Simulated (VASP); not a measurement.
HfMg2:

```
CELL_PARAMETERS angstrom
0.00000 3.03064 3.03064
3.03064 0.00000 3.03064
3.03064 3.03064 0.00000
ATOMIC_POSITIONS crystal
Mg 0.25000 0.25000 0.25000
Mg 0.75000 0.75000 0.75000
Hf 0.00000 0.00000 0.00000
```

| Item | Value |
| --- | --- |
| Program | VASP 6.6.1 |
| Task | relaxation of cell and atoms |
| Functional | PBE |
| Potentials or basis | VASP PAW PBE potentials, release 64 (Mg, Hf_pv) |
| Cutoff | 600 eV |
| k mesh | 6 × 6 × 6 |
| Occupations | gaussian, width 0.1 eV |
| Spin | no spin polarisation |

At the start: pressure 31.6 GPa; volume 18.56 Å³/atom.

How do energy, volume and symmetry change on relaxing?

Over 4 steps the energy falls by 661.1 meV/atom and the volume is 27.87 Å³/atom (+50.2 %); space group Fm-3m (No. 225, to 0.1 Å) before and after.

The path:
| step | energy change (eV) | largest force (eV/Å) | pressure (GPa) | volume (Å³) |
| --- | --- | --- | --- | --- |
| 1 | 0.0000 | 0.0000 | 31.61 | 55.67 |
| 2 | -1.9237 | 0.0000 | -2.52 | 90.69 |
| 3 | -1.9818 | 0.0000 | 0.43 | 82.55 |
| 4 | -1.9832 | 0.0000 | -0.02 | 83.62 |

Final structure:
```cif
data_structure
_symmetry_space_group_name_H-M 'P 1'
_symmetry_Int_Tables_number 1
_cell_length_a 4.9084
_cell_length_b 4.9084
_cell_length_c 4.9084
_cell_angle_alpha 60.000
_cell_angle_beta 60.000
_cell_angle_gamma 60.000
_cell_volume 83.62
loop_
_atom_site_label
_atom_site_type_symbol
_atom_site_fract_x
_atom_site_fract_y
_atom_site_fract_z
_atom_site_occupancy
Mg1 Mg 0.25000 0.25000 0.25000 1
Mg2 Mg 0.75000 0.75000 0.75000 1
Hf1 Hf 0.00000 0.00000 0.00000 1
```

Caveat: the volume moved by over 15 % at a fixed basis, so the end points are rough.

Time and hardware: the PBE cell relaxation behind this (3 atoms in its input) took 1.7 min of wall time on one MPI rank of Intel Xeon Platinum 8259CL (Skylake/Cascade Lake). Command: `mpirun -np 1 vasp_std > vasp.out`. The host was shared, so the time is rough.
